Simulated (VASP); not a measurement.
# Ba3Ta in VASP: a series of runs, part 2 of 2

VASP 6.6.1. Earlier steps stand in the parts before.

### Step 5. Relaxation of cell and atoms, PBE

Contents of INCAR:

```
ALGO = Normal
EDIFF = 1E-6
EDIFFG = -0.04
ENCUT = 600
GGA = PE
IBRION = 2
ISIF = 3
ISMEAR = 0
LASPH = True
LCHARG = False
LREAL = False
LWAVE = False
NELM = 80
NSW = 90
PREC = Accurate
SIGMA = 0.1
```

Contents of KPOINTS:

```
k-points
0
Gamma
  4 4 4
```

Contents of POSCAR:

```
Ba3Ta
1.0
    5.0032116442      0.0000000000      0.0000000000
    0.0000000000      5.0032116442      0.0000000000
    0.0000000000      0.0000000000      4.9517856116
Ba Ta
3 1
Direct
    0.0000000000      0.5000000000      0.5000000000
    0.5000000000      0.0000000000      0.5000000000
    0.5000000000      0.5000000000      0.0000000000
    0.0000000000      0.0000000000      0.0000000000
```

Potentials or basis: VASP PAW PBE potentials, release 64 (Ba_sv, Ta_pv).

The run is started by

```console
cat potpaw_PBE.64/Ba_sv/POTCAR potpaw_PBE.64/Ta_pv/POTCAR > POTCAR
mpirun -np 1 vasp_std > vasp.out
```

OUTCAR:

```text
EDIFF = 1E-6
   EDIFFG = -0.04
   ENCUT = 600
   GGA = PE
   IBRION = 2
   ISIF = 3
   ISMEAR = 0
   LASPH = True
   LREAL = False
   NELM = 80
   NSW = 90
   PREC = Accurate

 ion  position               nearest neighbor table
   1  0.000  0.500  0.500-   3 3.52   4 3.52   3 3.52   4 3.52   4 3.52   4 3.52   3 3.52   3 3.52
                             2 3.54   2 3.54   2 3.54   2 3.54
   2  0.500  0.000  0.500-   3 3.52   4 3.52   3 3.52   4 3.52   3 3.52   3 3.52   4 3.52   4 3.52
                             1 3.54   1 3.54   1 3.54   1 3.54
   3  0.500  0.500  0.000-   1 3.52   2 3.52   1 3.52   2 3.52   2 3.52   2 3.52   1 3.52   1 3.52
                             4 3.54   4 3.54   4 3.54   4 3.54
   4  0.000  0.000  0.000-   1 3.52   2 3.52   1 3.52   2 3.52   1 3.52   1 3.52   2 3.52   2 3.52
                             3 3.54   3 3.54   3 3.54   3 3.54

  LATTYP: Found a simple tetragonal cell.
 ALAT       =     5.0032116442
 C/A-ratio  =     0.9897213957

  Lattice vectors:

 A1 = (   5.0032116442,   0.0000000000,   0.0000000000)
 A2 = (   0.0000000000,   5.0032116442,   0.0000000000)
[... 171 lines left out ...]
  ext. energy  EPLUGINS =         0.00000000
  ---------------------------------------------------
  free energy    TOTEN  =       -12.61105949 eV

  energy without entropy =      -12.56634289  energy(sigma->0) =      -12.58870119

 E-fermi :   4.2583     XC(G=0): -10.0512

 val. band max:        4.2493809407   @ k =   0.5000   0.2500   0.0000
 cond. band min:       4.2598233587   @ k =   0.2500   0.2500   0.2500
 fundamental gap:      0.0104424180
 Fermi energy:         4.2582651781
[... 1090 lines left out ...]
--------------------------------------- Ionic step        4  -------------------------------------------

 number of electron      41.0000007 magnetization

 Free energy of the ion-electron system (eV)
  ---------------------------------------------------
  ext. energy  EPLUGINS =         0.00000000
  ---------------------------------------------------
  free energy    TOTEN  =       -13.31187743 eV

  energy without entropy =      -13.26322726  energy(sigma->0) =      -13.28755235

 E-fermi :   2.7481     XC(G=0):  -8.9392

 val. band max:        2.7438649639   @ k =   0.2500   0.2500   0.2500
 cond. band min:       2.7595857893   @ k =   0.2500   0.2500   0.2500
 fundamental gap:      0.0157208254
 Fermi energy:         2.7481456275
[... 515 lines left out ...]
  FREE ENERGIE OF THE ION-ELECTRON SYSTEM (eV)
  ---------------------------------------------------
  free  energy   TOTEN  =       -13.3118774314 eV

  energy  without entropy=      -13.2632272605  energy(sigma->0) =      -13.28755235

 reached required accuracy - stopping structural energy minimisation
```

CONTCAR:

```text
Ba3Ta
   1.00000000000000
     5.4681799052173181    0.0000000000000000    0.0000000000000000
     0.0000000000000000    5.4681799052173181    0.0000000000000000
     0.0000000000000000   -0.0000000000000000    5.4121519524675961
  Ba              Ta
     3     1
Direct
     0.0000000000000000    0.5000000000000000    0.5000000000000000
     0.5000000000000000    0.0000000000000000    0.5000000000000000
     0.5000000000000000    0.5000000000000000    0.0000000000000000
     0.0000000000000000    0.0000000000000000    0.0000000000000000

  0.00000000E+00  0.00000000E+00  0.00000000E+00
  0.00000000E+00  0.00000000E+00  0.00000000E+00
  0.00000000E+00  0.00000000E+00  0.00000000E+00
  0.00000000E+00  0.00000000E+00  0.00000000E+00
```

Run time: 2 min. Hardware: 1 thread of Intel Xeon 6975P-C (Granite Rapids), shared host; peak memory 0.28 GiB.

What came out:

```yaml
Free_energy: -13.3119 eV
Relaxed_volume: 40.46 Å³/atom
Relaxed_cell: a = 5.468 Å, b = 5.468 Å, c = 5.412 Å, α = 90.00°, β = 90.00°, γ = 90.00°
Space_group_after_relaxing_to_0.1_Å: Pm-3m (No. 221)
Energy_gained_by_relaxing: 175.2 meV/atom
Ionic_steps: 4
Pressure_after_relaxing: -0.1 GPa
Band_gap_on_the_k_mesh: zero (an odd number of electrons rules out a gap without spin polarisation)
```

Step by step:
| step | energy change (eV) | largest force (eV/Å) | pressure (GPa) | volume (Å³) |
| --- | --- | --- | --- | --- |
| 1 | 0.0000 | 0.0000 | 7.44 | 123.95 |
| 2 | -0.6645 | 0.0000 | 1.26 | 151.59 |
| 3 | -0.6543 | 0.0000 | -1.17 | 173.24 |
| 4 | -0.7008 | 0.0000 | -0.07 | 161.83 |

Final structure:
```yaml
crystal:
  lattice:
    - [5.46818, 0.00000, 0.00000]
    - [0.00000, 5.46818, 0.00000]
    - [0.00000, 0.00000, 5.41215]
  atoms:
    - { symbol: Ba, position: [0.00000, 0.50000, 0.50000] }
    - { symbol: Ba, position: [0.50000, 0.00000, 0.50000] }
    - { symbol: Ba, position: [0.50000, 0.50000, 0.00000] }
    - { symbol: Ta, position: [0.00000, 0.00000, 0.00000] }
```

Levels at points of the mesh, in eV from the Fermi level:
| k point | band 16 | band 17 | band 18 | band 19 | band 20 | band 21 | band 22 | band 23 | band 24 |
| --- | --- | --- | --- | --- | --- | --- | --- | --- | --- |
| (0.00, 0.00, 0.00) | -3.81 | -1.73 | -1.29 | -1.28 | -0.85 | -0.83 | -0.83 | 1.55 | 1.55 |
| (0.50, 0.00, 0.00) | -2.55 | -1.30 | -0.43 | -0.43 | -0.31 | 0.29 | 0.31 | 0.41 | 0.64 |
| (0.50, 0.50, 0.00) | -2.14 | -0.28 | -0.22 | -0.22 | 0.08 | 0.24 | 0.27 | 0.27 | 0.75 |
| (0.00, 0.00, 0.50) | -2.51 | -1.28 | -0.40 | -0.38 | -0.30 | 0.31 | 0.31 | 0.43 | 0.70 |
| (0.50, 0.00, 0.50) | -2.15 | -0.28 | -0.20 | -0.19 | 0.10 | 0.18 | 0.24 | 0.25 | 0.92 |
| (0.50, 0.50, 0.50) | -2.99 | -1.08 | -1.08 | -1.08 | 0.45 | 0.49 | 1.19 | 1.19 | 1.27 |

Caveat: the volume moved by over 15 % at a fixed basis, so the end points are rough; spin-orbit coupling is left out, which moves the levels of the heavy elements.

### Step 6. The runs side by side

| task | cell | k mesh | cutoff (eV) | gap on the mesh (eV) | pressure (GPa) |
| --- | --- | --- | --- | --- | --- |
| single point | a = 5.003, b = 5.003, c = 4.952 Å, 4 atoms | 4 × 4 × 4 | 520 | none | 7.4 |
| single point | a = 5.406, b = 5.406, c = 5.377 Å, 4 atoms | 4 × 4 × 4 | 520 | none | 0.5 |
| single point | a = 5.399 Å, 4 atoms | 10 × 10 × 10 | 520 | none | 0.5 |
| relaxation of cell and atoms | relaxed from a = 5.003, b = 5.003, c = 4.952 Å, 4 atoms | 4 × 4 × 4 | 600 | none | -0.1 |

Alike in all rows: level PBE; potentials or basis VASP PAW PBE potentials, release 64 (Ba_sv, Ta_pv); no spin polarisation; smearing gaussian 0.1 eV.

Caveats: spin-orbit coupling is left out, which moves the levels of the heavy elements; the cell stands under pressure (at least some runs); the volume moved by over 15 % at a fixed basis, so the end points are rough (at least some runs).

Absolute energies hang on the potentials; compare differences alone.

The gap in the log of VASP goes by the Fermi energy; the results here count the filled bands.